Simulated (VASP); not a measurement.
A run of VASP 6.6.1 is set up as follows.

The input POSCAR:

```
Ga2AsP
1.0
    3.9320886952      0.0000000000      0.0000000000
    0.0000000000      3.9320886952      0.0000000000
    0.0000000000      0.0000000000     11.1039089601
P Ga As
2 4 2
Direct
    0.5000000000      0.0000000000      0.1207086257
    0.0000000000      0.5000000000      0.8792913743
    0.5000000000      0.5000000000      0.0000000000
    0.0000000000      0.0000000000      0.7587346624
    0.5000000000      0.5000000000      0.5000000000
    0.0000000000      0.0000000000      0.2412653376
    0.5000000000      0.0000000000      0.6292649910
    0.0000000000      0.5000000000      0.3707350090
```

Contents of INCAR.step1:

```
SYSTEM = Ga2AsP
PREC = Accurate ; ENCUT = 520
ISMEAR = 0 ; SIGMA = 0.01
LREAL = .FALSE. ; LASPH = .TRUE.
NELM = 60 ; NBANDS = 46
GGA = PE ; ALGO = Normal
EDIFF = 1E-4 ; LWAVE = .TRUE.
LCHARG = .FALSE.
```

File INCAR.step2:

```
SYSTEM = Ga2AsP
PREC = Accurate ; ENCUT = 520
EDIFF = 1E-6 ; ISMEAR = 0
SIGMA = 0.01 ; LREAL = .FALSE.
LASPH = .TRUE. ; NELM = 60
ALGO = Normal ; ISIF = 2
LWAVE = .FALSE. ; LCHARG = .TRUE.
METAGGA = R2SCAN ; LMIXTAU = .TRUE.
LELF = .TRUE. ; LVHAR = .TRUE.
NBANDS = 46 ; ISTART = 1
```

The input KPOINTS:

```
Automatic mesh
0
G
  6 6 2
  0 0 0
```

Potentials or basis: VASP PAW PBE potentials, release 64 (P, Ga_d, As).

Run with:

```sh
$ cat potpaw_PBE.64/P/POTCAR potpaw_PBE.64/Ga_d/POTCAR potpaw_PBE.64/As/POTCAR > POTCAR
$ cp INCAR.step1 INCAR
$ mpirun -np 1 vasp_std > vasp.out
$ cp INCAR.step2 INCAR
$ mpirun -np 1 vasp_std > vasp.out
```

Predict the pressure.

0.0 GPa.

Estimate the largest force.

0.009 eV/Å.

Forces on the atoms (eV/Å):
```
P    0.000  0.000 -0.002
P    0.000  0.000  0.002
Ga   0.000  0.000  0.000
Ga   0.000  0.000  0.009
Ga   0.000  0.000  0.000
Ga   0.000  0.000 -0.009
As   0.000  0.000  0.001
As   0.000  0.000 -0.001
```

Caveat: the PAW data sets were made with another functional, which shifts forces and pressure a little.

Timing: the r2SCAN single point behind this (8 atoms in its input) took 5.4 min of wall time on one MPI rank of Intel Xeon 6975P-C (Granite Rapids). The host was shared with other jobs.
